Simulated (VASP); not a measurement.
Input of a VASP 6.6.1 run:

File INCAR:

```
SYSTEM = ScAl2
ALGO = Fast
EDIFF = 1E-6
ENCUT = 520
GGA = PE
ISIF = 2
ISMEAR = 0
LASPH = .True.
LCHARG = .True.
LELF = .True.
LREAL = .False.
LVHAR = .True.
LWAVE = .False.
NBANDS = 26
NELM = 60
PREC = Accurate
SIGMA = 0.1
```

KPOINTS

```
k-points
0
Gamma
  6 6 2
  0 0 0
```

POSCAR

```
ScAl2
1.0
    2.8989700600      0.0000000000      0.0000000000
   -1.4494850300      2.5105817200      0.0000000000
    0.0000000000      0.0000000000     13.6559311900
Sc Al
2 4
Direct
    0.6666666700      0.3333333300      0.3333333300
    0.6666666700      0.3333333300      0.6666666700
    0.3333333300      0.6666666700      0.8333333300
    0.3333333300      0.6666666700      0.1666666700
    0.3333333300      0.6666666700      0.5000000000
    0.6666666700      0.3333333300      0.0000000000
```

Potentials or basis: VASP PAW PBE potentials, release 64 (Sc_sv, Al).

The run is started by

```console
$ cat potpaw_PBE.64/Sc_sv/POTCAR potpaw_PBE.64/Al/POTCAR > POTCAR
$ mpirun -np 1 vasp_std > vasp.out
```

(1) What does it give for the pressure?

(2) What does it give for the largest force?

(3) Predict the band gap on the k mesh.

Answers

(1) 13.8 GPa.

(2) 0.617 eV/Å.

(3) zero (bands 17 and 18 overlap by 2.55 eV).

Caveat: the k points lie up to 0.42 Å⁻¹ apart, too coarse for converged energies and pressures of a metal.

Cost: the PBE single point behind this (6 atoms in its input) took 1.8 min of wall time on one MPI rank of AMD EPYC 7R43 (Zen 3). The host was shared, so the time is rough.
